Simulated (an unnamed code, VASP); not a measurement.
# TaGe3: VASP beside the unnamed code

File INCAR:

```
  PREC = Accurate
  ENCUT = 600
  EDIFF = 1E-6
  ISMEAR = 0
  SIGMA = 0.1
  LREAL = False
  LASPH = True
  NELM = 80
  ALGO = Normal
  ISIF = 3
  LWAVE = False
  LCHARG = False
  GGA = PE
  IBRION = 2
  NSW = 90
  EDIFFG = -0.04
```

File KPOINTS:

```
regular mesh
0
Gamma
  6 6 4
```

File POSCAR:

```
TaGe3
1.0
    3.3626280300      0.0000000000      0.0000000000
    0.0000000000      3.3626280300      0.0000000000
    0.0000000000      0.0000000000      6.4937302300
Ta Ge
1 3
Direct
    0.0000000000      0.0000000000      0.0000000000
    0.5000000000      0.5000000000      0.2365449100
    0.5000000000      0.5000000000      0.7634550900
    0.0000000000      0.0000000000      0.5000000000
```

Input for the unnamed code:

```yaml
crystal:
  lattice:
    - [3.36262803, 0.0, 0.0]
    - [0.0, 3.36262803, 0.0]
    - [0.0, 0.0, 6.49373023]
  atoms:
    - { symbol: Ta, position: [0.0, 0.0, 0.0] }
    - { symbol: Ge, position: [0.5, 0.5, 0.23654491] }
    - { symbol: Ge, position: [0.5, 0.5, 0.76345509] }
    - { symbol: Ge, position: [0.0, 0.0, 0.5] }
basis:
  ecutwfc: 420
kpoints:
  mp_grid: { grid: [6, 6, 4] }
hamiltonian:
  xc: pbe
scf:
  occupations: { method: gaussian, width: 0.1 }
  lower_state_search: "off"
output:
  forces: true
  stress: true
  eigenvalues: true
relax:
  adjacent_minimum: "off"
  f_tol: 0.04
  max_steps: 70
  cell: { stress_tol: 0.4 }
```

Change from the starting cell: species swapped into the HgPb3 type (P4/mmm, No. 123).

Alike in both runs: task relaxation of cell and atoms; functional PBE; k mesh 6 × 6 × 4; occupations gaussian, width 0.1 eV; no spin polarisation.

|  | VASP | unnamed code |
| --- | --- | --- |
| version | VASP 6.6.1 | unnamed code |
| potentials or method | VASP PAW PBE potentials, release 64 (Ta_pv, Ge_d) | scalar-relativistic, plane waves, PAW |
| plane-wave cutoff (eV) | 600 | 420 |
| valence electrons in the cell | 53 | 55 |

```csv
,VASP,unnamed code,unnamed code less VASP
"gap on the k mesh at the Fermi level, each at its own relaxed structure (eV)",none,none,-
relaxed volume (Å³/atom),17.23,17.21,-0.024
relaxed length of the cell vector where the two differ most in proportion (Å),5.448,5.435,-0.0132
```

A gap of «none» marks a metal or a gap that the smearing closes. VASP's potentials hold 53 valence electrons a cell and the unnamed code's 55, so a difference there can come from the potentials and not from the codes.

Spin-orbit coupling is off throughout.

How long it took:

- unnamed code: 25 s of wall time on 1 thread of an Intel Xeon 6975P-C (Granite Rapids), started by `dft run input.yaml --threads 1 --pin off --max-ram 2560MiB --backend cpu --events-out ev --progress --plain --runs-dir out`.

Each run was timed once on a host shared with other jobs, which can slow it. The unnamed code's time covers its whole relaxation, of 10 steps. The unnamed code was a development build. These times show the scale of the cost.
